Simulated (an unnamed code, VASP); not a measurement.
**Two plane-wave programs on Si3IrRu**

```
Si Ru Ir
1.0
     4.54970    0.00000    0.00000
     0.00000    4.55391    0.00000
     0.00000    0.00000    4.55522
Si Ru Ir
3 1 1
Direct
  0.00000 0.50000 0.50000
  0.50000 0.50000 0.00000
  0.50000 0.00000 0.50000
  0.00000 0.00000 0.00000
  0.50000 0.50000 0.50000
```

Change from the starting cell: species swapped into the TiPbO3 type (Pmmm, No. 47).

Alike in both runs: functional PBE; k mesh 4 × 4 × 4; occupations gaussian, width 0.2 eV; no spin polarisation.

The unnamed code relaxed the structure, and its values are those at the end. VASP's run is a single point on that final structure, the one shown.

|  | VASP | unnamed code |
| --- | --- | --- |
| version | VASP 6.6.1 | unnamed code |
| potentials or method | VASP PAW PBE potentials, release 64 (Si, Ru_pv, Ir), cutoff 500 eV | scalar-relativistic, plane waves, PAW |
| valence electrons in the cell | 35 | 45 |

The unnamed code gave:

- gap on the k mesh at the Fermi level (eV): none
- pressure (GPa): 0.2

Question: Which values does VASP return?

Answer: gap on the k mesh at the Fermi level (eV): none; pressure (GPa): 0.4.

A gap of «none» marks a metal or a gap that the smearing closes. VASP's potentials hold 35 valence electrons a cell and the unnamed code's 45, so a difference there can come from the potentials and not from the codes.

Spin-orbit coupling is off throughout.

Time and hardware:

- unnamed code: 23 s of wall time on 1 thread of an AMD EPYC 7R43 (Zen 3), started by `dft run input.yaml --threads 1 --pin off --max-ram 2560MiB --backend cpu --events-out ev --progress --plain --runs-dir out`.

Each time is that of a single run on a shared host, so it is rough. The unnamed code's time covers its whole relaxation, of 8 steps. The unnamed code was a development build.
